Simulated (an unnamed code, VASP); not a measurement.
# MnO: VASP beside the unnamed code

```
Mn O
1.0
     0.00000    2.24000    2.24000
     2.24000    0.00000    2.24000
     2.24000    2.24000    0.00000
Mn O
1 1
Cartesian
  0.0000 0.0000 0.0000
  2.2400 2.2400 2.2400
```

Change from the starting cell: parallel moments scaled by 0.1, free total moment.

Alike in both runs: task single point; functional PBE; k mesh 9 × 9 × 9; occupations fermi-dirac, width 0.02 eV; collinear spin; Hubbard terms Mn d U = 2.8 eV.

|  | VASP | unnamed code |
| --- | --- | --- |
| version | VASP 6.6.1 | unnamed code |
| potentials or method | VASP PAW PBE potentials, release 64 (Mn_sv, O_h) | PAW, plane waves, scalar-relativistic |
| plane-wave cutoff (eV) | 1340 | 420 |
| valence electrons in the cell | 21 | 21 |

The unnamed code gave:

* pressure (GPa): 4.2
* net moment per atom (μB): 2.50
* size of the moment on the site where the two differ most (μB): 4.27

Question: What did VASP give for the same quantities?

Answer: Pressure (GPa): 2.2; net moment per atom (μB): 2.50; size of the moment on the site where the two differ most (μB): 4.45.

Site moments also hang on the region over which each program counts them. The programs project onto different local orbitals, so the same U acts differently, and such runs can settle in different states. The unnamed code's warnings: filled band counts differ across k points.
